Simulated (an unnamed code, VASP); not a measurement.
## BaS in VASP and in the unnamed code

INCAR

```
SYSTEM = BaS
  PREC = Accurate
  ENCUT = 520
  EDIFF = 1E-7
  ISMEAR = -1
  SIGMA = 0.02
  LREAL = .FALSE.
  LASPH = .TRUE.
  NELM = 60
  ALGO = Normal
  ISIF = 2
  LWAVE = .FALSE.
  LCHARG = .FALSE.
  GGA = PE
  NBANDS = 15
```

KPOINTS

```
Automatic mesh
0
G
  8 8 8
  0 0 0
```

File POSCAR:

```
BaS
1.0
    0.0000000000      3.1669104958      3.1669104958
    3.1669104958      0.0000000000      3.1669104958
    3.1669104958      3.1669104958      0.0000000000
Ba S
1 1
Direct
    0.0000000000      0.0000000000      0.0000000000
    0.5000000000      0.5000000000      0.5000000000
```

Input for the unnamed code:

```yaml
crystal:
  lattice:
    - [0.0, 3.1669104958, 3.1669104958]
    - [3.1669104958, 0.0, 3.1669104958]
    - [3.1669104958, 3.1669104958, 0.0]
  atoms:
    - { symbol: Ba, position: [0.0, 0.0, 0.0] }
    - { symbol: S, position: [0.5, 0.5, 0.5] }
kpoints:
  mp_grid: { grid: [8, 8, 8] }
scf:
  occupations: { method: fermi_dirac, width: 0.02 }
hamiltonian:
  xc: pbe
  pseudopotentials: { kind: all_electron, lapw: { basis_error: 0.00025 } }
output:
  forces: true
  stress: true
  eigenvalues: true
```

Change from the starting cell: volume scaled by 0.975.

Alike in both runs: task single point; functional PBE; k mesh 8 × 8 × 8; occupations fermi-dirac, width 0.02 eV; no spin polarisation.

```csv
,VASP,unnamed code
version,VASP 6.6.1,unnamed code
potentials or method,"VASP PAW PBE potentials, release 64 (Ba_sv, S), cutoff 520 eV","all-electron LAPW, scalar-relativistic"
```

|  | VASP | unnamed code | unnamed code less VASP |
| --- | --- | --- | --- |
| gap on the k mesh at the Fermi level (eV) | 2.06 | 2.17 | +0.105 |
| pressure (GPa) | 2.7 | 2.0 | -0.65 |

The unnamed code ran all-electron here, and VASP with PAW potentials.

Neither program's run includes spin-orbit coupling.

Run times:

|  | VASP | unnamed code |
| --- | --- | --- |
| wall time | not given | 6 s |
| run on | 1 core | 1 thread |
| processor | Intel Xeon Platinum 8259CL (Skylake/Cascade Lake) | Intel Xeon Platinum 8488C (Sapphire Rapids) |
| launch command | `mpirun -np 1 vasp_std > vasp.out` | `dft run input.yaml --threads 1 --pin off --max-ram 3072MiB --backend cpu --events-out ev --progress --plain --runs-dir out` |

Each run was timed once on a host shared with other jobs, which can slow it. A run may also have computed things that aren't shown. The unnamed code was a development build. These times show the scale of the cost.
